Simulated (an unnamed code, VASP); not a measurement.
One calculation of Ti3Al5, two programs

```
CELL_PARAMETERS angstrom
3.89538 0.00000 0.00000
0.00000 3.89538 0.00000
0.00000 0.00000 8.32602
ATOMIC_POSITIONS crystal
Ti 0.00000 0.00000 0.50000
Ti 0.50000 0.50000 0.00000
Ti 0.50000 0.50000 0.50000
Al 0.00000 0.50000 0.25049
Al 0.00000 0.50000 0.74951
Al 0.50000 0.00000 0.25049
Al 0.50000 0.00000 0.74951
Al 0.00000 0.00000 0.00000
```

Alike in both runs: task relaxation of cell and atoms; functional PBEsol; k mesh 10 × 10 × 4; occupations gaussian, width 0.1 eV; no spin polarisation.

|  | VASP | unnamed code |
| --- | --- | --- |
| version | VASP 6.6.1 | unnamed code |
| potentials or method | VASP PAW PBE potentials, release 64 (Ti_sv, Al) | scalar-relativistic, plane waves, PAW |
| plane-wave cutoff (eV) | 600 | 420 |
| valence electrons in the cell | 51 | 51 |

The unnamed code gave:

```
gap on the k mesh at the Fermi level, each at its own relaxed structure (eV)  : none
relaxed volume (Å³/atom)                                                      : 15.64
relaxed length of the cell vector where the two differ most in proportion (Å) : 8.297
```

**Question.** What did VASP give for the same quantities?

**Answer.** gap on the k mesh at the Fermi level, each at its own relaxed structure (eV): none; relaxed volume (Å³/atom): 15.65; relaxed length of the cell vector where the two differ most in proportion (Å): 8.299.

VASP's potentials were made for PBE, not for PBEsol. A gap of «none» marks a metal or a gap that the smearing closes.

Cost of the runs:

|  | VASP | unnamed code |
| --- | --- | --- |
| wall time | not given | 6.4 s |
| run on | 1 core | 4 threads |
| processor | Intel Xeon Platinum 8259CL (Skylake/Cascade Lake) | AMD EPYC 9R45 (Zen 5) |
| launch command | `mpirun -np 1 vasp_std > vasp.out` | `dft run input.yaml --threads 4 --pin off --max-ram 12288MiB --backend cpu --events-out ev --progress --plain --runs-dir out` |

Each run was timed once on a shared host, so it is rough. The unnamed code's time covers its whole relaxation, of 4 steps. The unnamed code was a development build.
